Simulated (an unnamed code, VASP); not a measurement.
## GaIr: VASP beside the unnamed code

```
CELL_PARAMETERS angstrom
3.00400 0.00000 0.00000
0.00000 3.00400 0.00000
0.00000 0.00000 3.06408
ATOMIC_POSITIONS crystal
Ga 0.00000 0.00000 0.00000
Ir 0.50000 0.50000 0.50000
```

Change from the starting cell: zz strain of +2 %, crystal datasets.

Alike in both runs: task electric field gradients; functional PBEsol; k mesh 12 × 12 × 12; occupations fermi-dirac, width 0.05 eV; no spin polarisation.

|  | VASP | unnamed code |
| --- | --- | --- |
| version | VASP 6.6.1 | unnamed code |
| potentials or method | VASP PAW PBE potentials, release 64 (Ga_d, Ir), cutoff 520 eV | all-electron PAW with datasets made for the crystal, scalar-relativistic |

|  | VASP | unnamed code | unnamed code less VASP |
| --- | --- | --- | --- |
| pressure (GPa) | -0.4 | -0.9 | -0.47 |
| traceless stress, the component that is largest in VASP (GPa) | -0.37 | -0.43 | -0.057 |
| size of Vzz on the site where it differs most (V/Å²) | 30.9 | 29.3 | -1.57 |

VASP's potentials were made for PBE, not for PBEsol. The unnamed code ran all-electron here, and VASP with PAW potentials.

Neither program's run includes spin-orbit coupling.

Run times:

|  | VASP | unnamed code |
| --- | --- | --- |
| wall time | not given | 24 s |
| run on | 1 core | 1 thread |
| processor | Intel Xeon 8259CL | Arm Neoverse V2 |
| launch command | `mpirun -np 1 vasp_std > vasp.out` | `dft run input.yaml --threads 1 --pin off --max-ram 3072MiB --backend cpu --events-out ev --progress --plain --runs-dir out` |

Each time is that of a single run on a shared host, so it is rough. A run may also have computed things that aren't shown. The unnamed code was a development build. These times show the scale of the cost.
